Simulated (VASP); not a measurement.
TiTe, 2 atoms in the cell. The structure is cubic, space group Fm-3m (No. 225). Conventional cell: a = 6.100 Å, b = 6.100 Å, c = 6.100 Å, α = 90.00°, β = 90.00°, γ = 90.00°. Within 4.0 Å of Ti (site symmetry m-3m) lie 6 Te at 3.05 Å. Te (site symmetry m-3m) has 6 Ti at 3.05 Å within 4.0 Å. 

| Item | Value |
| --- | --- |
| Program | VASP 6.6.1 |
| Task | relaxation of cell and atoms |
| Functional | r2SCAN |
| Potentials or basis | VASP PAW PBE potentials, release 64 (Ti_sv, Te) |
| Cutoff | 550 eV |
| k mesh | 8 × 8 × 8 |
| Occupations | fermi-dirac, width 0.05 eV |
| Spin | no spin polarisation |
| Dipole correction | no |
| Further INCAR settings | ALGO = Normal; EDIFF = 1e-07; IBRION = 2; EDIFFG = -0.01; NSW = 60; ISIF = 3 |

Potentials or basis: VASP PAW PBE potentials, release 64 (Ti_sv, Te).

Launch:

```bash
$ cat potpaw_PBE.64/Ti_sv/POTCAR potpaw_PBE.64/Te/POTCAR > POTCAR
$ cp INCAR.step1 INCAR
$ mpirun -np 1 vasp_std > vasp.out
$ cp INCAR.step2 INCAR
$ mpirun -np 1 vasp_std > vasp.out
```

Hardware: 1 thread of Intel(R) Xeon(R) Platinum 8488C (Sapphire Rapids), on a shared host.

Problem. Estimate the wall time of this run.

Solution. Wall time 5.2 min on 1 thread of Intel(R) Xeon(R) Platinum 8488C (Sapphire Rapids), with other jobs on the host, peak memory 0.25 GiB. Counts: k points 29, ion steps 3.
